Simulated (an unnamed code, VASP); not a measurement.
# Hf: VASP and the unnamed code over several settings

```xyz
1
Lattice="0.0000 2.2200 2.2200 2.2200 0.0000 2.2200 2.2200 2.2200 0.0000" Properties=species:S:1:pos:R:3 pbc="T T T"
Hf    0.0000    0.0000    0.0000
```

Single points on this cell with VASP 6.6.1 and the unnamed code. Each row is one pair of runs. Alike in all rows: spin: off; k mesh: 5 × 5 × 5; smearing: fermi-dirac, width 0.05 eV; VASP's potentials, cutoff: VASP PAW PBE potentials, release 64 (Hf_pv), 520 eV.

| level | unnamed code's potentials, cutoff | gap on the k mesh at the Fermi level (eV), VASP | gap on the k mesh at the Fermi level (eV), the unnamed code | pressure (GPa), VASP | pressure (GPa), the unnamed code |
| --- | --- | --- | --- | --- | --- |
| PBEsol-based global hybrid | unnamed-code PAW, 420 eV | none | none | -1.4 | 0.8 |
| B3LYP | unnamed-code PAW, 420 eV | none | none | 4.5 | 6.1 |
| r2SCAN0 | unnamed-code PAW, 500 eV | ? | none | ? | 4.1 |
| r2SCANh | unnamed-code PAW, 500 eV | none | none | 1.8 | 3.1 |
| r2SCAN50 | unnamed-code PAW, 500 eV | none | none | 1.4 | 5.7 |

**Question.** Fill in what VASP gave in row 3.

**Answer.** gap on the k mesh at the Fermi level (eV): none; pressure (GPa): 1.7.

VASP's potentials hold 10 valence electrons a cell and the unnamed code's 26, so a difference there can come from the potentials and not from the codes.

A gap of «none» marks a metal or a gap that the smearing closes.

The k mesh is coarse, so the values compare programs but aren't converged. Neither program's run includes spin-orbit coupling.

Wall times: r2SCANh single point in the unnamed code, 6.4 s on one NVIDIA H100 GPU, with 2 threads. Each time covers all that its run computed. The hosts were shared, and the unnamed code was a development build.
